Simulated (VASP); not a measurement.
A run of VASP 6.6.1 is set up as follows.

The input INCAR:

```
PREC = Accurate ; ENCUT = 520
EDIFF = 1E-7 ; ISMEAR = 0
SIGMA = 0.1 ; LREAL = F
LASPH = T ; NELM = 150
ALGO = Normal ; ISIF = 2
LWAVE = F ; LCHARG = F
ISPIN = 2 ; MAGMOM = 1 -1 0 0
LORBIT = 11 ; LMAXMIX = 4
GGA = PE ; NBANDS = 32
```

The input KPOINTS:

```
regular mesh
0
Gamma
  12 12 8
```

The input POSCAR:

```
WS
1.0
    3.1510673563      0.0000000000      0.0000000000
   -1.5755336781      2.7289043796      0.0000000000
    0.0000000000      0.0000000000      6.7594819029
W S
2 2
Direct
    0.0000000000      0.0000000000      0.0000000000
    0.0000000000      0.0000000000      0.5000000000
    0.3333333333      0.6666666667      0.2500000000
    0.6666666667      0.3333333333      0.7500000000
```

Potentials or basis: VASP PAW PBE potentials, release 64 (W_sv, S).

Command:

```sh
$ cat potpaw_PBE.64/W_sv/POTCAR potpaw_PBE.64/S/POTCAR > POTCAR
$ mpirun -np 1 vasp_std > vasp.out
```

Predict the net moment.

0.00 μB per cell.

Predict the pressure.

0.3 GPa.

Estimate the band gap on the k mesh.

zero (filled and empty bands overlap).

Stress tensor (GPa, compression positive):
```
0.21 0.00 0.00
0.00 0.21 0.00
0.00 0.00 0.47
```

Caveat: spin-orbit coupling is left out, which moves the levels of the heavy elements.

Run time: the PBE single point behind this (4 atoms in its input) took 6.6 min of wall time on one MPI rank of Intel Xeon 8259CL. The host was shared, so the time is rough.
